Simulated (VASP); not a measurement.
# LiH (Fm-3m) in VASP: notebook

Aim: see how the results for LiH move with the level of theory and the settings. Levels: HSE06, PBE. Tasks: single point.

All numbers are computed with VASP 6.6.1; they aren't measurements. Logs are shortened: lines on timing, memory, paths and dates and some standing lists are left out, and cuts for length are marked.

## 1. The cell of the first run

The structure is cubic, space group Fm-3m (No. 225). The conventional cell has a = 4.006 Å, b = 4.006 Å, c = 4.006 Å, α = 90.00°, β = 90.00°, γ = 90.00°. Within 2.7 Å of Li (site symmetry m-3m) lie 6 H at 2.00 Å. Within 2.7 Å of H (site symmetry m-3m) lie 6 Li at 2.00 Å.

## 2. Single point, HSE06

POSCAR reads:

```
LiH
1.0
    0.0000000000      2.0029948335      2.0029948335
    2.0029948335      0.0000000000      2.0029948335
    2.0029948335      2.0029948335      0.0000000000
Li H
1 1
Direct
    0.0000000000      0.0000000000      0.0000000000
    0.5000000000      0.5000000000      0.5000000000
```

INCAR.step1 reads:

```
PREC = Accurate
ENCUT = 650
EDIFF = 1E-5
ISMEAR = 0
SIGMA = 0.01
LREAL = F
LASPH = T
NELM = 120
ALGO = Normal
ISIF = 2
LWAVE = T
LCHARG = F
GGA = PE
NBANDS = 9
GGA_COMPAT = F
```

INCAR.step2 reads:

```
PREC = Accurate
ENCUT = 650
EDIFF = 1E-6
ISMEAR = 0
SIGMA = 0.01
LREAL = F
LASPH = T
NELM = 120
ALGO = Normal
ISIF = 2
LWAVE = F
LCHARG = F
GGA = PE
LHFCALC = T
HFSCREEN = 0.2079
PRECFOCK = Normal
ISTART = 1
NBANDS = 9
GGA_COMPAT = F
```

KPOINTS reads:

```
regular mesh
0
Gamma
  4 4 4
```

Potentials or basis: VASP PAW PBE potentials, release 64 (Li_sv, H).

Run with:

```console
cat potpaw_PBE.64/Li_sv/POTCAR potpaw_PBE.64/H/POTCAR > POTCAR
cp INCAR.step1 INCAR
mpirun -np 1 vasp_std > vasp.out
cp INCAR.step2 INCAR
mpirun -np 1 vasp_std > vasp.out
```

OUTCAR:

```text
PREC = Accurate
   ENCUT = 650
   EDIFF = 1E-6
   ISMEAR = 0
   LREAL = F
   LASPH = T
   NELM = 120
   ISIF = 2
   GGA = PE
   LHFCALC = T
   HFSCREEN = 0.2079
   PRECFOCK = Normal
   ISTART = 1

 ion  position               nearest neighbor table
   1  0.000  0.000  0.000-
   2  0.500  0.500  0.500-

  LATTYP: Found a face centered cubic cell.
 ALAT       =     4.0059896670

  Lattice vectors:

 A1 = (   0.0000000000,   2.0029948335,   2.0029948335)
 A2 = (   2.0029948335,   0.0000000000,   2.0029948335)
 A3 = (   2.0029948335,   2.0029948335,   0.0000000000)

Analysis of symmetry for initial positions (statically):
=====================================================================
 Subroutine PRICEL returns:
 Original cell was already a primitive cell.

 Routine SETGRP: Setting up the symmetry group for a
 face centered cubic supercell.

 Subroutine GETGRP returns: Found 48 space group operations
 (whereof 48 operations were pure point group operations)
 out of a pool of 48 trial point group operations.

The static configuration has the point symmetry O_h .

Analysis of symmetry for dynamics (positions and initial velocities):
=====================================================================
 Subroutine PRICEL returns:
 Original cell was already a primitive cell.

 Routine SETGRP: Setting up the symmetry group for a
 face centered cubic supercell.

 Subroutine GETGRP returns: Found 48 space group operations
 (whereof 48 operations were pure point group operations)
 out of a pool of 48 trial point group operations.

The dynamic configuration has the point symmetry O_h .

 Subroutine INISYM returns: Found 48 space group operations
 (whereof 48 operations are pure point group operations),
 and found     1 'primitive' translations

----------------------------------------------------------------------------------------

                                     Primitive cell

  volume of cell :      16.0720

  direct lattice vectors                    reciprocal lattice vectors
     0.000000000  2.002994833  2.002994833    -0.249626206  0.249626206  0.249626206
     2.002994833  0.000000000  2.002994833     0.249626206 -0.249626206  0.249626206
     2.002994833  2.002994833  0.000000000     0.249626206  0.249626206 -0.249626206

  length of vectors
     2.832662459  2.832662459  2.832662459     0.432365271  0.432365271  0.432365271

[... 74 lines left out ...]
   NELECT =       4.0000    total number of electrons
   NUPDOWN=      -1.0000    fix difference up-down
   EMIN   =  10.00;   EMAX   =-10.00  energy-range for DOS
   EFERMI =   0.00;   METHOD = LEGACY
   ISMEAR =     0;   SIGMA  =   0.01  broadening in eV -4-tet -1-fermi 0-gaus
   EFERMI_NEDOS =   21; number of points for ismear=-14 and -15
   IALGO  =     38    algorithm
   IMIX   =      1    mixing-type and parameters
     AMIX     =   0.40;   BMIX     =  1.00
     AMIX_MAG =   1.60;   BMIX_MAG =  1.00
  volume/ion in A,a.u.               =       8.04        54.23
  Fermi-wavevector in a.u.,A,eV,Ry     =   1.029765  1.945975 14.427849  1.060417
  Thomas-Fermi vector in A             =   2.163830
   LORBIT       =      0    0 simple, 1 ext, 2 COOP (PROOUT), +10 PAW based schemes
   GGA     = PE    functional components
   LHFCALC =     T    Hartree Fock is set to
   PRECFOCK=normal    Normal, Fast or Accurate (Low or Medium for compatibility)
   ENCUT4O =  -1.0   cutoff for four orbital integrals eV
   NKREDX  =     1    reduce k-point grid by
   NKREDY  =     1    reduce k-point grid by
   NKREDZ  =     1    reduce k-point grid by
   AEXX    =    0.2500 exact exchange contribution
   HFSCREEN=    0.2079 screening length (either q_TF or 0.3 A-1)
   HFSCREENC=   0.2079 screening length for correlation (either q_TF or 0.3 A-1)
   ENCUTFOCK=  -1.0 apply spherical cutoff to Coloumb kernel
   IVDW    =     0    specifies the selected vdW correction
   LEPSILON=     F    determine dielectric tensor
   LRPA    =     F    only Hartree local field effects (RPA)
 non-spin polarized calculation
 Gauss-broadening in eV      SIGMA  =   0.01
  energy-cutoff  :      650.00
  volume of cell :       16.07
 maximum number of plane-waves:       620
  NGX = 18; NGY = 18; NGZ = 18

 number of electron       3.9999995 magnetization

 Free energy of the ion-electron system (eV)
  ---------------------------------------------------
  ext. energy  EPLUGINS =         0.00000000
  ---------------------------------------------------
  free energy    TOTEN  =        -6.77710204 eV

  energy without entropy =       -6.77710204  energy(sigma->0) =       -6.77710204

 E-fermi :  -0.3405     XC(G=0):  -7.1250

 val. band max:       -0.6044025909   @ k =   0.5000   0.5000   0.0000
 cond. band min:       3.3966353485   @ k =   0.5000   0.5000   0.0000
 fundamental gap:      4.0010379394
 Fermi energy:        -0.3405032792

 k-point     1 :       0.0000    0.0000    0.0000
  band No.  band energies     occupation
      1     -47.8833      2.00000
      2      -6.6684      2.00000
      3      17.3840      0.00000
      4      18.8917      0.00000
      5      18.8917      0.00000
      6      18.8917      0.00000
      7      23.5085      0.00000
      8      23.5085      0.00000
      9      23.5085      0.00000
[... 73 lines left out ...]
 k-point     8 :      -0.2500    0.5000    0.2500
  band No.  band energies     occupation
      1     -47.8179      2.00000
      2      -0.8345      2.00000
      3       5.8017      0.00000
      4       5.8017      0.00000
      5      12.5872      0.00000
      6      18.7165      0.00000
      7      25.0377      0.00000
      8      25.0377      0.00000
      9      29.2840      0.00000

------------------------ aborting loop because EDIFF is reached ----------------------------------------

  FORCE on cell =-STRESS in cart. coord.  units (eV):
  Direction    XX          YY          ZZ          XY          YZ          ZX
  --------------------------------------------------------------------------------------
  -------------------------------------------------------------------------------------
  Total       -0.0575913     -0.0575913     -0.0575913      0.0000000      0.0000000      0.0000000
  in kB       -5.7411404     -5.7411404     -5.7411404      0.0000000      0.0000000      0.0000000
  external PRESSURE =      -5.7411404 kB  Pullay stress =       0.0000000 kB

 VOLUME and BASIS-vectors are now :
 -----------------------------------------------------------------------------
  energy-cutoff  :      650.00
  volume of cell :       16.07
      direct lattice vectors                 reciprocal lattice vectors
     0.000000000  2.002994833  2.002994833    -0.249626206  0.249626206  0.249626206
     2.002994833  0.000000000  2.002994833     0.249626206 -0.249626206  0.249626206
     2.002994833  2.002994833  0.000000000     0.249626206  0.249626206 -0.249626206

 POSITION                                       TOTAL-FORCE (eV/Angst)
 -----------------------------------------------------------------------------------
      0.00000      0.00000      0.00000         0.000000     -0.000000      0.000000
      2.00299      2.00299      2.00299         0.000000      0.000000     -0.000000
 -----------------------------------------------------------------------------------
    total drift:                               -0.000000     -0.000000     -0.000000

  FREE ENERGIE OF THE ION-ELECTRON SYSTEM (eV)
  ---------------------------------------------------
  free  energy   TOTEN  =        -6.7771020353 eV

  energy  without entropy=       -6.7771020353  energy(sigma->0) =       -6.77710204
```

It took 18 s on 1 thread of Intel Xeon 8481C, shared host; peak memory 0.23 GiB.

Results:

```
Free energy            : -6.7771 eV
Pressure               : -0.6 GPa
Band gap on the k mesh : 4.00 eV
```

Levels at points of the mesh, in eV from the valence-band top:
| k point | band 1 | band 2 | band 3 | band 4 | band 5 |
| --- | --- | --- | --- | --- | --- |
| (0.00, 0.00, 0.00) | -47.28 | -6.06 | 17.99 | 19.50 | 19.50 |
| (0.50, 0.00, 0.00) | -47.23 | -2.86 | 5.98 | 15.29 | 18.04 |
| (0.50, 0.50, 0.00) | -47.21 | 0.00 | 4.00 | 12.20 | 12.20 |

Caveat: the k points lie up to 0.68 Å⁻¹ apart; the PAW data sets were made with another functional, which shifts forces and pressure a little. A k mesh can miss the band edges.

## 3. Single point, PBE

INCAR reads:

```
SYSTEM = LiH
ALGO = Normal ; EDIFF = 1E-6
ENCUT = 750 ; GGA = PE
GGA_COMPAT = .FALSE. ; ISIF = 2
ISMEAR = 0 ; LASPH = .TRUE.
LCHARG = .FALSE. ; LREAL = .FALSE.
LWAVE = .FALSE. ; NBANDS = 9
NELM = 120 ; PREC = Accurate
SIGMA = 0.01
```

KPOINTS reads:

```
k-points
0
G
  4 4 4
  0 0 0
```

POSCAR is that of step 2.

Potentials or basis: VASP PAW PBE potentials, release 64 (Li_sv, H).

Run with:

```console
cat potpaw_PBE.64/Li_sv/POTCAR potpaw_PBE.64/H/POTCAR > POTCAR
mpirun -np 1 vasp_std > vasp.out
```

OUTCAR:

```text
SYSTEM = LiH
   EDIFF = 1E-6
   ENCUT = 750
   GGA = PE
   ISIF = 2
   ISMEAR = 0
   LASPH = .TRUE.
   LREAL = .FALSE.
   NELM = 120
   PREC = Accurate

 ion  position               nearest neighbor table
   1  0.000  0.000  0.000-
   2  0.500  0.500  0.500-

  LATTYP: Found a face centered cubic cell.
 ALAT       =     4.0059896670

  Lattice vectors:

 A1 = (   0.0000000000,   2.0029948335,   2.0029948335)
 A2 = (   2.0029948335,   0.0000000000,   2.0029948335)
 A3 = (   2.0029948335,   2.0029948335,   0.0000000000)

Analysis of symmetry for initial positions (statically):
=====================================================================
 Subroutine PRICEL returns:
 Original cell was already a primitive cell.

 Routine SETGRP: Setting up the symmetry group for a
 face centered cubic supercell.

 Subroutine GETGRP returns: Found 48 space group operations
 (whereof 48 operations were pure point group operations)
 out of a pool of 48 trial point group operations.

The static configuration has the point symmetry O_h .

[... 148 lines left out ...]
 fundamental gap:      2.9680878217
 Fermi energy:         0.3677280633

 k-point     1 :       0.0000    0.0000    0.0000
  band No.  band energies     occupation
      1     -44.1926      2.00000
      2      -5.3382      2.00000
      3      16.2239      0.00000
      4      18.0101      0.00000
      5      18.0101      0.00000
      6      18.0101      0.00000
      7      22.7350      0.00000
      8      22.7350      0.00000
      9      22.7350      0.00000
[... 73 lines left out ...]
 k-point     8 :      -0.2500    0.5000    0.2500
  band No.  band energies     occupation
      1     -44.1316      2.00000
      2      -0.1159      2.00000
      3       5.3732      0.00000
      4       5.3732      0.00000
      5      11.9056      0.00000
      6      17.7660      0.00000
      7      24.2458      0.00000
      8      24.2458      0.00000
      9      28.1213      0.00000

------------------------ aborting loop because EDIFF is reached ----------------------------------------

  FORCE on cell =-STRESS in cart. coord.  units (eV):
  Direction    XX          YY          ZZ          XY          YZ          ZX
  --------------------------------------------------------------------------------------
  -------------------------------------------------------------------------------------
  Total        0.0178874      0.0178874      0.0178874      0.0000000      0.0000000     -0.0000000
  in kB        1.7831532      1.7831532      1.7831532      0.0000000      0.0000000     -0.0000000
  external PRESSURE =       1.7831532 kB  Pullay stress =       0.0000000 kB

 VOLUME and BASIS-vectors are now :
 -----------------------------------------------------------------------------
  energy-cutoff  :      750.00
  volume of cell :       16.07
      direct lattice vectors                 reciprocal lattice vectors
     0.000000000  2.002994833  2.002994833    -0.249626206  0.249626206  0.249626206
     2.002994833  0.000000000  2.002994833     0.249626206 -0.249626206  0.249626206
     2.002994833  2.002994833  0.000000000     0.249626206  0.249626206 -0.249626206

 POSITION                                       TOTAL-FORCE (eV/Angst)
 -----------------------------------------------------------------------------------
      0.00000      0.00000      0.00000         0.000000      0.000000      0.000000
      2.00299      2.00299      2.00299        -0.000000     -0.000000     -0.000000
 -----------------------------------------------------------------------------------
    total drift:                                0.000000      0.000000      0.000000

  FREE ENERGIE OF THE ION-ELECTRON SYSTEM (eV)
  ---------------------------------------------------
  free  energy   TOTEN  =        -6.1124248519 eV

  energy  without entropy=       -6.1124248519  energy(sigma->0) =       -6.11242485
```

Run time: 3.4 s. Hardware: 1 thread of Intel Xeon 8481C, shared host; peak memory 0.14 GiB.

What came out:

```
Free energy            : -6.1124 eV
Pressure               : 0.2 GPa
Band gap on the k mesh : 2.97 eV
```

Levels at points of the mesh, in eV from the valence-band top:
```
           k point  band 1  band 2  band 3  band 4  band 5  band 6
(0.00, 0.00, 0.00)  -44.31   -5.45   16.11   17.90   17.90   17.90
(0.50, 0.00, 0.00)  -44.26   -2.64    4.90   13.68   16.50   16.50
(0.50, 0.50, 0.00)  -44.25    0.00    2.97   10.81   10.81   13.98
```

Caveat: the k points lie up to 0.68 Å⁻¹ apart. A k mesh can miss the band edges.
